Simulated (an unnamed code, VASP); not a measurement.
# Two plane-wave programs on Si3Ru4

```xyz
7
Lattice="4.9234 0.0000 0.0000 0.0000 4.9234 0.0000 0.0000 0.0000 4.9234" Properties=species:S:1:pos:R:3 pbc="T T T"
Si    0.0000    0.0000    2.4617
Si    2.4617    0.0000    0.0000
Si    0.0000    2.4617    0.0000
Ru    3.4408    1.4827    1.4827
Ru    1.4827    3.4408    1.4827
Ru    1.4827    1.4827    3.4408
Ru    3.4408    3.4408    3.4408
```

Change from the starting cell: species swapped into the Si3As4 type (P-43m, No. 215).

Alike in both runs: functional PBE; k mesh 4 × 4 × 4; occupations gaussian, width 0.2 eV; no spin polarisation.

The unnamed code relaxed the structure, and its values are those at the end. VASP's run is a single point on that final structure, the one shown.

|  | VASP | unnamed code |
| --- | --- | --- |
| version | VASP 6.6.1 | unnamed code |
| potentials or method | VASP PAW PBE potentials, release 64 (Si, Ru_pv), cutoff 500 eV | scalar-relativistic, plane waves, PAW |
| valence electrons in the cell | 68 | 76 |

```tsv
	VASP	unnamed code	unnamed code less VASP
gap on the k mesh at the Fermi level (eV)	none	none	-
pressure (GPa)	0.2	0.1	-0.14
rms of the force components (eV/Å)	0.009	0.002	-0.0074
```

A gap of «none» marks a metal or a gap that the smearing closes. VASP's potentials hold 68 valence electrons a cell and the unnamed code's 76, so a difference there can come from the potentials and not from the codes.

Cost of the runs:

|  | unnamed code | VASP |
| --- | --- | --- |
| wall time | 13 s | not given |
| run on | 1 thread | 1 core |
| processor | Intel Xeon Gold 6455B (Sapphire Rapids) | Intel Xeon Platinum 8259CL (Skylake/Cascade Lake) |
| launch command | `dft run input.yaml --threads 1 --pin off --max-ram 2560MiB --backend cpu --events-out ev --progress --plain --runs-dir out` | `mpirun -np 1 vasp_std > vasp.out` |

Each time is that of a single run on a host shared with other jobs, which can slow it. The unnamed code's time covers its whole relaxation, of 6 steps. The unnamed code was a development build.
